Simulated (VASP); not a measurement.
# CaF2 (Fm-3m) in VASP: single point with PBEsol

Aim: the single point of CaF2 with PBEsol.

Everything below comes from runs of VASP 6.6.1. Logs are shortened: lines on timing, memory, paths and dates and some standing lists are left out, and cuts for length are marked.

## 1. The cell of the first run

Symmetry: Fm-3m, No. 225, cubic system. The conventional cell has a = 5.570 Å, b = 5.570 Å, c = 5.570 Å, α = 90.00°, β = 90.00°, γ = 90.00°. Ca (site symmetry m-3m) has 8 F at 2.41 Å within 3.2 Å. Within 3.2 Å of F (site symmetry -43m) lie 4 Ca at 2.41 Å and 6 F at 2.78 Å.

## 2. Single point, PBEsol (volume scaled by 1.06)

INCAR

```
SYSTEM = CaF2
PREC = Accurate
ENCUT = 600
EDIFF = 1E-6
ISMEAR = -1
SIGMA = 0.02
LREAL = .False.
LASPH = .True.
NELM = 120
ALGO = Normal
ISIF = 2
LWAVE = .False.
LCHARG = .False.
GGA = PS
NBANDS = 19
GGA_COMPAT = .False.
```

KPOINTS

```
regular mesh
0
Gamma
  8 8 8
  0 0 0
```

POSCAR

```
CaF2
1.0
    0.0000000000      2.7848175212      2.7848175212
    2.7848175212      0.0000000000      2.7848175212
    2.7848175212      2.7848175212      0.0000000000
Ca F
1 2
Direct
    0.0000000000      0.0000000000      0.0000000000
    0.2500000000      0.2500000000      0.2500000000
    0.7500000000      0.7500000000      0.7500000000
```

Potentials or basis: VASP PAW PBE potentials, release 64 (Ca_sv, F).

The run is started by

```
> cat potpaw_PBE.64/Ca_sv/POTCAR potpaw_PBE.64/F/POTCAR > POTCAR
> mpirun -np 1 vasp_std > vasp.out
```

OUTCAR:

```text
SYSTEM = CaF2
   PREC = Accurate
   ENCUT = 600
   EDIFF = 1E-6
   ISMEAR = -1
   LREAL = .False.
   LASPH = .True.
   NELM = 120
   ISIF = 2
   GGA = PS

 ion  position               nearest neighbor table
   1  0.000  0.000  0.000-   3 2.41   3 2.41   3 2.41   2 2.41   2 2.41   2 2.41   3 2.41   2 2.41

   2  0.250  0.250  0.250-   1 2.41   1 2.41   1 2.41   1 2.41
   3  0.750  0.750  0.750-   1 2.41   1 2.41   1 2.41   1 2.41

  LATTYP: Found a face centered cubic cell.
 ALAT       =     5.5696350424

  Lattice vectors:

 A1 = (   0.0000000000,   2.7848175212,   2.7848175212)
 A2 = (   2.7848175212,   0.0000000000,   2.7848175212)
 A3 = (   2.7848175212,   2.7848175212,   0.0000000000)

Analysis of symmetry for initial positions (statically):
=====================================================================
 Subroutine PRICEL returns:
 Original cell was already a primitive cell.

 Routine SETGRP: Setting up the symmetry group for a
 face centered cubic supercell.

 Subroutine GETGRP returns: Found 48 space group operations
 (whereof 48 operations were pure point group operations)
 out of a pool of 48 trial point group operations.

The static configuration has the point symmetry O_h .

Analysis of symmetry for dynamics (positions and initial velocities):
=====================================================================
 Subroutine PRICEL returns:
 Original cell was already a primitive cell.

 Routine SETGRP: Setting up the symmetry group for a
 face centered cubic supercell.

 Subroutine GETGRP returns: Found 48 space group operations
 (whereof 48 operations were pure point group operations)
 out of a pool of 48 trial point group operations.

The dynamic configuration has the point symmetry O_h .

 Subroutine INISYM returns: Found 48 space group operations
 (whereof 48 operations are pure point group operations),
 and found     1 'primitive' translations

----------------------------------------------------------------------------------------

                                     Primitive cell

  volume of cell :      43.1937

  direct lattice vectors                    reciprocal lattice vectors
     0.000000000  2.784817521  2.784817521    -0.179544978  0.179544978  0.179544978
     2.784817521  0.000000000  2.784817521     0.179544978 -0.179544978  0.179544978
     2.784817521  2.784817521  0.000000000     0.179544978  0.179544978 -0.179544978

  length of vectors
     3.938326707  3.938326707  3.938326707     0.310981024  0.310981024  0.310981024

  position of ions in fractional coordinates (direct lattice)
     0.000000000  0.000000000  0.000000000
     0.250000000  0.250000000  0.250000000
     0.750000000  0.750000000  0.750000000

  ion indices of the primitive-cell ions
   primitive index   ion index
                 1           1
                 2           2
                 3           3

----------------------------------------------------------------------------------------

 KPOINTS: regular mesh

Automatic generation of k-mesh.
 Grid dimensions read from file:
 generate k-points for:    8    8    8

 Generating k-lattice:

  Cartesian coordinates                     Fractional coordinates (reciprocal lattice)
    -0.022443122  0.022443122  0.022443122     0.125000000  0.000000000  0.000000000
     0.022443122 -0.022443122  0.022443122     0.000000000  0.125000000  0.000000000
     0.022443122  0.022443122 -0.022443122     0.000000000  0.000000000  0.125000000

  Length of vectors
     0.038872628  0.038872628  0.038872628

  Shift w.r.t. Gamma in fractional coordinates (k-lattice)
     0.000000000  0.000000000  0.000000000

 Subroutine IBZKPT returns following result:
 ===========================================

 Found     29 irreducible k-points:

 Following reciprocal coordinates:
            Coordinates               Weight
  0.000000  0.000000  0.000000      1.000000
  0.125000  0.000000  0.000000      8.000000
  0.250000  0.000000  0.000000      8.000000
  0.375000  0.000000  0.000000      8.000000
  0.500000  0.000000  0.000000      4.000000
  0.125000  0.125000  0.000000      6.000000
[... 16 lines left out ...]
  0.500000  0.250000  0.125000     48.000000
 -0.375000  0.250000  0.125000     24.000000
 [... further k-points ...]
   k-points           NKPTS =     29   k-points in BZ     NKDIM =     29   number of bands    NBANDS=     19
   number of dos      NEDOS =    301   number of ions     NIONS =      3
   total plane-waves  NPLWV =  32768
   dimension x,y,z NGX =    32 NGY =   32 NGZ =   32
   dimension x,y,z NGXF=    64 NGYF=   64 NGZF=   64
   ions per type =               1   2
   NGX,Y,Z   is equivalent  to a cutoff of  13.51, 13.51, 13.51 a.u.
   NGXF,Y,Z  is equivalent  to a cutoff of  27.02, 27.02, 27.02 a.u.
 SYSTEM =  CaF2
   PREC   = accura    normal or accurate (medium, high low for compatibility)
   ISTART =      0    job   : 0-new  1-cont  2-samecut
   ICHARG =      2    charge: 1-file 2-atom 10-const
   ISPIN  =      1    spin polarized calculation?
   LNONCOLLINEAR =      F non collinear calculations
   LSORBIT =      F    spin-orbit coupling
   LASPH  =      T    aspherical Exc in radial PAW
   ENCUT  =  600.0 eV  44.10 Ry    6.64 a.u.   7.87  7.87  7.87*2*pi/ulx,y,z
   NELM   =    120;   NELMIN=  2; NELMDL= -5     # of ELM steps
   EDIFF  = 0.1E-05   stopping-criterion for ELM
   LREAL  =      F    real-space projection
   EDIFFG = 0.1E-04   stopping-criterion for IOM
   NSW    =      0    number of steps for IOM
   IBRION =     -1    ionic relax: 0-MD 1-quasi-New 2-CG
   NFREE  =      0    steps in history (QN), initial steepest desc. (CG)
   ISIF   =      2    stress and relaxation
   ISYM   =      2    0-nonsym 1-usesym 2-fastsym
   POTIM  = 0.5000    time-step for ionic-motion
   TEBEG  =    0.0;   TEEND  =   0.0 temperature during run
   PSTRESS=    0.0 pullay stress
   NELECT =      24.0000    total number of electrons
   NUPDOWN=      -1.0000    fix difference up-down
   EMIN   =  10.00;   EMAX   =-10.00  energy-range for DOS
   EFERMI =   0.00;   METHOD = LEGACY
   ISMEAR =    -1;   SIGMA  =   0.02  broadening in eV -4-tet -1-fermi 0-gaus
   EFERMI_NEDOS =   21; number of points for ismear=-14 and -15
   IALGO  =     38    algorithm
   IMIX   =      4    mixing-type and parameters
     AMIX     =   0.40;   BMIX     =  1.00
     AMIX_MAG =   1.60;   BMIX_MAG =  1.00
  volume/ion in A,a.u.               =      14.40        97.16
  Fermi-wavevector in a.u.,A,eV,Ry     =   1.345876  2.543338 24.645365  1.811383
  Thomas-Fermi vector in A             =   2.473754
   LORBIT       =      0    0 simple, 1 ext, 2 COOP (PROOUT), +10 PAW based schemes
   GGA     = PS    functional components
   LHFCALC =     F    Hartree Fock is set to
   AEXX    =    0.0000 exact exchange contribution
   IVDW    =     0    specifies the selected vdW correction
   LEPSILON=     F    determine dielectric tensor
   LRPA    =     F    only Hartree local field effects (RPA)
 non-spin polarized calculation
  energy-cutoff  :      600.00
  volume of cell :       43.19
 maximum number of plane-waves:      1459
   NGX = 15   NGY = 15   NGZ = 15

 number of electron      24.0000019 magnetization

 Free energy of the ion-electron system (eV)
  ---------------------------------------------------
  ext. energy  EPLUGINS =         0.00000000
  ---------------------------------------------------
  free energy    TOTEN  =       -17.84971069 eV

  energy without entropy =      -17.84971069  energy(sigma->0) =      -17.84971069

 E-fermi :  -0.9086     XC(G=0):  -9.5977

 val. band max:       -1.3827269254   @ k =   0.5000   0.5000   0.0000
 cond. band min:       5.3854923597   @ k =   0.0000   0.0000   0.0000
 fundamental gap:      6.7682192851
 Fermi energy:        -0.9086299482

 k-point     1 :       0.0000    0.0000    0.0000
  band No.  band energies     occupation
      1     -37.4799      2.00000
      2     -21.0643      2.00000
      3     -20.3633      2.00000
      4     -18.5018      2.00000
      5     -18.5018      2.00000
      6     -18.5018      2.00000
[... 11 lines left out ...]
     18       9.3881      0.00000
     19      14.8973      0.00000

 k-point     2 :       0.1250    0.0000    0.0000
  band No.  band energies     occupation
      1     -37.4763      2.00000
      2     -21.1011      2.00000
      3     -20.3980      2.00000
      4     -18.5067      2.00000
      5     -18.5067      2.00000
      6     -18.4374      2.00000
[... 11 lines left out ...]
     18       9.3538      0.00000
     19      14.1696      0.00000

 k-point     3 :       0.2500    0.0000    0.0000
  band No.  band energies     occupation
      1     -37.4674      2.00000
      2     -21.1628      2.00000
      3     -20.5119      2.00000
      4     -18.5186      2.00000
      5     -18.5186      2.00000
      6     -18.2768      2.00000
[... 11 lines left out ...]
     18       9.2705      0.00000
     19      12.8789      0.00000

 k-point     4 :       0.3750    0.0000    0.0000
  band No.  band energies     occupation
      1     -37.4586      2.00000
      2     -21.1855      2.00000
      3     -20.6646      2.00000
      4     -18.5305      2.00000
      5     -18.5305      2.00000
      6     -18.1127      2.00000
[... 407 lines left out ...]
     18       9.3724      0.00000
     19      13.3202      0.00000

 k-point    23 :       0.5000    0.2500    0.1250
  band No.  band energies     occupation
      1     -37.4537      2.00000
      2     -21.1767      2.00000
      3     -20.7789      2.00000
      4     -18.5493      2.00000
      5     -18.3940      2.00000
      6     -18.1413      2.00000
[... 11 lines left out ...]
     18       9.9630      0.00000
     19      12.6050      0.00000

 k-point    24 :      -0.3750    0.2500    0.1250
  band No.  band energies     occupation
      1     -37.4507      2.00000
      2     -21.1159      2.00000
      3     -20.9058      2.00000
      4     -18.5553      2.00000
      5     -18.3523      2.00000
      6     -18.1207      2.00000
[... 11 lines left out ...]
     18      10.6096      0.00000
     19      11.9850      0.00000

 [... further k-points ...]

------------------------ aborting loop because EDIFF is reached ----------------------------------------

  FORCE on cell =-STRESS in cart. coord.  units (eV):
  Direction    XX          YY          ZZ          XY          YZ          ZX
  --------------------------------------------------------------------------------------
  -------------------------------------------------------------------------------------
  Total       -1.5497774     -1.5497774     -1.5497774      0.0000000     -0.0000000     -0.0000000
  in kB      -57.4856818    -57.4856818    -57.4856818      0.0000000     -0.0000000     -0.0000000
  external PRESSURE =     -57.4856818 kB  Pullay stress =       0.0000000 kB

 VOLUME and BASIS-vectors are now :
 -----------------------------------------------------------------------------
  energy-cutoff  :      600.00
  volume of cell :       43.19
      direct lattice vectors                 reciprocal lattice vectors
     0.000000000  2.784817521  2.784817521    -0.179544978  0.179544978  0.179544978
     2.784817521  0.000000000  2.784817521     0.179544978 -0.179544978  0.179544978
     2.784817521  2.784817521  0.000000000     0.179544978  0.179544978 -0.179544978

 POSITION                                       TOTAL-FORCE (eV/Angst)
 -----------------------------------------------------------------------------------
      0.00000      0.00000      0.00000         0.000000     -0.000000      0.000000
      1.39241      1.39241      1.39241        -0.000000     -0.000000     -0.000000
      4.17723      4.17723      4.17723         0.000000      0.000000     -0.000000
 -----------------------------------------------------------------------------------
    total drift:                                0.000000     -0.000000      0.000000

  FREE ENERGIE OF THE ION-ELECTRON SYSTEM (eV)
  ---------------------------------------------------
  free  energy   TOTEN  =       -17.8497106851 eV

  energy  without entropy=      -17.8497106851  energy(sigma->0) =      -17.84971069
```

Wall time 12 s (1 thread of Intel Xeon 6975P-C (Granite Rapids), shared host); peak memory 0.18 GiB.

What came out:

```
Free energy            : -17.8497 eV
Pressure               : -5.7 GPa
Band gap on the k mesh : 6.77 eV, indirect (least direct gap 7.02 eV)
```

Levels at points of the mesh, in eV from the valence-band top:
```
           k point  band 8  band 9  band 10  band 11  band 12  band 13  band 14  band 15  band 16  band 17
(0.00, 0.00, 0.00)   -1.97   -1.97    -0.25    -0.25    -0.25     6.77     8.90     8.90    10.77    10.77
(0.50, 0.00, 0.00)   -1.40   -1.24    -1.18    -0.81    -0.81     9.09     9.09     9.33    10.25    10.53
(0.50, 0.50, 0.00)   -1.58   -1.58    -0.34    -0.34     0.00     7.86     9.14     9.76    10.47    10.47
```

Caveat: the PAW data sets were made with another functional, which shifts forces and pressure a little.
